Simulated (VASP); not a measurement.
# ZrNbSe3 (P-4m2) in VASP: single point with PBE

Aim: the single point of ZrNbSe3 with PBE.

Program: VASP 6.6.1. These are calculated values, not measurements. Logs are shortened: lines on timing, memory, paths and dates and some standing lists are left out, and cuts for length are marked.

**1. The cell of the first run**

The structure is tetragonal, space group P-4m2 (No. 115). Conventional cell: a = 4.805 Å, b = 4.805 Å, c = 5.947 Å, α = 90.00°, β = 90.00°, γ = 90.00°. Zr (site symmetry -4m2) has 6 Se at 2.66 to 2.97 Å within 3.5 Å. Nb (site symmetry -4m2) has 8 Se at 3.02 to 3.40 Å within 4.0 Å. Within 3.5 Å of Se (site symmetry 2mm) lie 2 Zr at 2.66 Å and 2 Nb at 3.02 Å and 2 Se at 3.02 Å. Se (site symmetry -4m2) has 2 Zr at 2.97 Å and 4 Se at 3.02 Å and 4 Nb at 3.40 Å within 3.9 Å.

The cell was generated, and may not be a known phase.

**2. Single point, PBE**

Input file INCAR:

```
SYSTEM = ZrNbSe3
PREC = Accurate
ENCUT = 500
EDIFF = 1E-6
ISMEAR = 0
SIGMA = 0.1
LREAL = .FALSE.
LASPH = .TRUE.
NELM = 120
ALGO = Normal
ISIF = 2
LWAVE = .FALSE.
LCHARG = .TRUE.
GGA = PE
LELF = .TRUE.
LVHAR = .TRUE.
NBANDS = 30
GGA_COMPAT = .FALSE.
```

Input file KPOINTS:

```
Automatic mesh
0
G
  4 4 4
  0 0 0
```

Input file POSCAR:

```
ZrNbSe3
1.0
    4.8050034200      0.0000000000      0.0000000000
    0.0000000000      4.8050034200      0.0000000000
    0.0000000000      0.0000000000      5.9471652000
Zr Nb Se
1 1 3
Direct
    0.0000000000      0.0000000000      0.5000000000
    0.5000000000      0.5000000000      0.0000000000
    0.0000000000      0.5000000000      0.6931440300
    0.5000000000      0.0000000000      0.3068559700
    0.0000000000      0.0000000000      0.0000000000
```

Potentials or basis: VASP PAW PBE potentials, release 64 (Zr_sv, Nb_sv, Se).

Started as:

```console
$ cat potpaw_PBE.64/Zr_sv/POTCAR potpaw_PBE.64/Nb_sv/POTCAR potpaw_PBE.64/Se/POTCAR > POTCAR
$ mpirun -np 1 vasp_std > vasp.out
```

OUTCAR:

```text
SYSTEM = ZrNbSe3
   PREC = Accurate
   ENCUT = 500
   EDIFF = 1E-6
   ISMEAR = 0
   LREAL = .FALSE.
   LASPH = .TRUE.
   NELM = 120
   ISIF = 2
   GGA = PE

 ion  position               nearest neighbor table
   1  0.000  0.000  0.500-   3 2.66   4 2.66   3 2.66   4 2.66   5 2.97   5 2.97
   2  0.500  0.500  0.000-
   3  0.000  0.500  0.693-   1 2.66   1 2.66
   4  0.500  0.000  0.307-   1 2.66   1 2.66
   5  0.000  0.000  0.000-   1 2.97   1 2.97

  LATTYP: Found a simple tetragonal cell.
 ALAT       =     4.8050034200
 C/A-ratio  =     1.2377025946

  Lattice vectors:

 A1 = (   4.8050034200,   0.0000000000,   0.0000000000)
 A2 = (   0.0000000000,   4.8050034200,   0.0000000000)
 A3 = (   0.0000000000,   0.0000000000,   5.9471652000)

Analysis of symmetry for initial positions (statically):
=====================================================================
 Subroutine PRICEL returns:
 Original cell was already a primitive cell.

 Routine SETGRP: Setting up the symmetry group for a
 simple tetragonal supercell.

 Subroutine GETGRP returns: Found  8 space group operations
 (whereof  8 operations were pure point group operations)
 out of a pool of 16 trial point group operations.

The static configuration has the point symmetry D_2d.

Analysis of symmetry for dynamics (positions and initial velocities):
=====================================================================
 Subroutine PRICEL returns:
 Original cell was already a primitive cell.

 Routine SETGRP: Setting up the symmetry group for a
 simple tetragonal supercell.

 Subroutine GETGRP returns: Found  8 space group operations
 (whereof  8 operations were pure point group operations)
 out of a pool of 16 trial point group operations.

The dynamic configuration has the point symmetry D_2d.

 Subroutine INISYM returns: Found  8 space group operations
 (whereof  8 operations are pure point group operations),
 and found     1 'primitive' translations

----------------------------------------------------------------------------------------

                                     Primitive cell

  volume of cell :     137.3085

  direct lattice vectors                    reciprocal lattice vectors
     4.805003420  0.000000000  0.000000000     0.208116397  0.000000000  0.000000000
     0.000000000  4.805003420  0.000000000     0.000000000  0.208116397  0.000000000
     0.000000000  0.000000000  5.947165200     0.000000000  0.000000000  0.168147339

  length of vectors
[... 83 lines left out ...]
   EDIFFG = 0.1E-04   stopping-criterion for IOM
   NSW    =      0    number of steps for IOM
   IBRION =     -1    ionic relax: 0-MD 1-quasi-New 2-CG
   NFREE  =      0    steps in history (QN), initial steepest desc. (CG)
   ISIF   =      2    stress and relaxation
   ISYM   =      2    0-nonsym 1-usesym 2-fastsym
   POTIM  = 0.5000    time-step for ionic-motion
   TEBEG  =    0.0;   TEEND  =   0.0 temperature during run
   PSTRESS=    0.0 pullay stress
   NELECT =      43.0000    total number of electrons
   NUPDOWN=      -1.0000    fix difference up-down
   EMIN   =  10.00;   EMAX   =-10.00  energy-range for DOS
   EFERMI =   0.00;   METHOD = LEGACY
   ISMEAR =     0;   SIGMA  =   0.10  broadening in eV -4-tet -1-fermi 0-gaus
   EFERMI_NEDOS =   21; number of points for ismear=-14 and -15
   IALGO  =     38    algorithm
   IMIX   =      4    mixing-type and parameters
     AMIX     =   0.40;   BMIX     =  1.00
     AMIX_MAG =   1.60;   BMIX_MAG =  1.00
  volume/ion in A,a.u.               =      27.46       185.32
  Fermi-wavevector in a.u.,A,eV,Ry     =   1.111728  2.100861 16.815971  1.235939
  Thomas-Fermi vector in A             =   2.248294
   LORBIT       =      0    0 simple, 1 ext, 2 COOP (PROOUT), +10 PAW based schemes
   GGA     = PE    functional components
   LHFCALC =     F    Hartree Fock is set to
   AEXX    =    0.0000 exact exchange contribution
   IVDW    =     0    specifies the selected vdW correction
   LEPSILON=     F    determine dielectric tensor
   LRPA    =     F    only Hartree local field effects (RPA)
 non-spin polarized calculation
 Gauss-broadening in eV      SIGMA  =   0.10
  energy-cutoff  :      500.00
  volume of cell :      137.31
 maximum number of plane-waves:      3512
 NGX is ok and might be reduce to    36

 number of electron      42.9999996 magnetization

 Free energy of the ion-electron system (eV)
  ---------------------------------------------------
  ext. energy  EPLUGINS =         0.00000000
  ---------------------------------------------------
  free energy    TOTEN  =       -29.24201409 eV

  energy without entropy =      -29.19591403  energy(sigma->0) =      -29.21896406

 E-fermi :   5.2056     XC(G=0):  -9.3780

 val. band max:        5.2043755922   @ k =   0.5000   0.5000   0.5000
 cond. band min:       5.2099614982   @ k =   0.2500   0.2500   0.5000
 fundamental gap:      0.0055859060
 Fermi energy:         5.2056387752

 k-point     1 :       0.0000    0.0000    0.0000
  band No.  band energies     occupation
      1     -50.7757      2.00000
      2     -44.9560      2.00000
      3     -26.8245      2.00000
      4     -26.8245      2.00000
      5     -26.7488      2.00000
      6     -23.0370      2.00000
[... 583 lines left out ...]
     29       7.5598      0.00000
     30       8.5117      0.00000

------------------------ aborting loop because EDIFF is reached ----------------------------------------

  FORCE on cell =-STRESS in cart. coord.  units (eV):
  Direction    XX          YY          ZZ          XY          YZ          ZX
  --------------------------------------------------------------------------------------
  -------------------------------------------------------------------------------------
  Total       -6.1772510     -6.1772510     -5.8441566      0.0000000      0.0000000      0.0000000
  in kB      -72.0789462    -72.0789462    -68.1922503      0.0000000      0.0000000      0.0000000
  external PRESSURE =     -70.7833809 kB  Pullay stress =       0.0000000 kB

 VOLUME and BASIS-vectors are now :
 -----------------------------------------------------------------------------
  energy-cutoff  :      500.00
  volume of cell :      137.31
      direct lattice vectors                 reciprocal lattice vectors
     4.805003420  0.000000000  0.000000000     0.208116397  0.000000000  0.000000000
     0.000000000  4.805003420  0.000000000     0.000000000  0.208116397  0.000000000
     0.000000000  0.000000000  5.947165200     0.000000000  0.000000000  0.168147339

 POSITION                                       TOTAL-FORCE (eV/Angst)
 -----------------------------------------------------------------------------------
      0.00000      0.00000      2.97358         0.000000      0.000000      0.000000
      2.40250      2.40250      0.00000         0.000000     -0.000000      0.000000
      0.00000      2.40250      4.12224         0.000000      0.000000      0.185351
      2.40250      0.00000      1.82492         0.000000      0.000000     -0.185351
      0.00000      0.00000      0.00000         0.000000      0.000000      0.000000
 -----------------------------------------------------------------------------------
    total drift:                                0.000000      0.000000      0.000000

  FREE ENERGIE OF THE ION-ELECTRON SYSTEM (eV)
  ---------------------------------------------------
  free  energy   TOTEN  =       -29.2420140935 eV

  energy  without entropy=      -29.1959140282  energy(sigma->0) =      -29.21896406
```

stdout:

```text
POSCAR found type information on POSCAR ZrNbSe
 POSCAR found :  3 types and       5 ions
 scaLAPACK will be used
 LDA part: xc-table for (Slater+PW92), standard interpolation
 POSCAR, INCAR and KPOINTS ok, starting setup
 FFT: planning ... GRIDC
 FFT: planning ... GRID_SOFT
 FFT: planning ... GRID
 WAVECAR not read
 entering main loop
```

It took 86 s on 1 thread of Intel Xeon 8481C, shared host; peak memory 0.27 GiB.

Results:

* Free energy: -29.2420 eV
* Pressure: -7.1 GPa
* Largest force: 0.185 eV/Å
* Band gap on the k mesh: zero (an odd number of electrons rules out a gap without spin polarisation)

Forces in eV/Å, atoms in the order of the input:
```
Zr   0.000  0.000  0.000
Nb   0.000  0.000  0.000
Se   0.000  0.000  0.185
Se   0.000  0.000 -0.185
Se   0.000  0.000  0.000
```

Caveat: the cell stands under tension; an odd number of electrons without spin polarisation forces a metal; a magnetic or distorted state may lie lower.
